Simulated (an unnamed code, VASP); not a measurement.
**One calculation of HfH3, two programs**

```
Hf H
1.0
     3.91984    0.00000    0.00000
    -1.95992    3.39468    0.00000
     0.00000    0.00000    3.59901
Hf H
1 3
Cartesian
  0.0000 0.0000 1.7995
  0.5855 1.9251 0.0000
  0.0000 2.9392 0.0000
  -0.5855 1.9251 0.0000
```

Alike in both runs: task single point; functional PBE; k mesh 6 × 6 × 6; occupations gaussian, width 0.1 eV; no spin polarisation.

|  | VASP | unnamed code |
| --- | --- | --- |
| version | VASP 6.6.1 | unnamed code |
| potentials or method | VASP PAW PBE potentials, release 64 (Hf_pv, H), cutoff 520 eV | scalar-relativistic, plane waves, PAW |
| valence electrons in the cell | 13 | 29 |

The unnamed code gave:

* gap on the k mesh at the Fermi level (eV): none
* pressure (GPa): -18.0
* traceless stress, the component that is largest in VASP (GPa): -7.58
* rms of the force components (eV/Å): 0.587

Q: Which values does VASP return?

A: gap on the k mesh at the Fermi level (eV): none; pressure (GPa): -18.3; traceless stress, the component that is largest in VASP (GPa): -7.59; rms of the force components (eV/Å): 0.582.

Atom by atom the forces differ by 0.005 eV/Å (rms over components). A gap of «none» marks a metal or a gap that the smearing closes. The functional is the same, so the differences come from potentials, cutoffs and numerics. VASP's potentials hold 13 valence electrons a cell and the unnamed code's 29, so a difference there can come from the potentials and not from the codes.

Neither program's run includes spin-orbit coupling.

How long it took:

|  | VASP | unnamed code |
| --- | --- | --- |
| wall time | not given | 6.2 s |
| run on | 1 core | 1 thread |
| processor | Intel Xeon 8259CL | AMD EPYC (Zen 3) |
| launch command | `mpirun -np 1 vasp_std > vasp.out` | `dft run input.yaml --threads 1 --pin off --max-ram 2560MiB --backend cpu --events-out ev --progress --plain --runs-dir out` |

Each time is that of a single run on a host shared with other jobs, which can slow it. A time includes anything else that the run computed. The unnamed code was a development build.
